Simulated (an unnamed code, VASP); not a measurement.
Re in VASP and in the unnamed code

```
CELL_PARAMETERS angstrom
-1.53475 1.53475 1.53475
1.53475 -1.53475 1.53475
1.53475 1.53475 -1.53475
ATOMIC_POSITIONS crystal
Re 0.00000 0.00000 0.00000
```

Alike in both runs: functional LDA; k mesh 14 × 14 × 14; occupations fermi-dirac, width 0.1 eV; no spin polarisation.

The unnamed code relaxed the structure, and its values are those at the end. VASP's run is a single point on that final structure, the one shown.

|  | VASP | unnamed code |
| --- | --- | --- |
| version | VASP 6.6.1 | unnamed code |
| potentials or method | VASP PAW LDA potentials, release 64 (Re), cutoff 520 eV | plane waves (420 eV) with PAW, scalar-relativistic |
| valence electrons in the cell | 7 | 15 |

```csv
,VASP,unnamed code,unnamed code less VASP
pressure (GPa),1.5,0.0,-1.47
```

LDA's correlation is that of Perdew and Zunger in VASP and of Perdew and Wang (1992) in the unnamed code. VASP's potentials hold 7 valence electrons a cell and the unnamed code's 15, so a difference there can come from the potentials and not from the codes.

Spin-orbit coupling is off throughout.

Cost of the runs:

|  | VASP | unnamed code |
| --- | --- | --- |
| wall time | not given | 2.6 s |
| run on | 1 core | 2 threads |
| processor | Intel Xeon Platinum 8488C (Sapphire Rapids) | Arm Neoverse V1 |
| launch command | `mpirun -np 1 vasp_std > vasp.out` | not recorded |

Each time is that of a single run on a shared host, so it is rough. The unnamed code's time covers its whole relaxation, of 5 steps. The unnamed code was a development build.
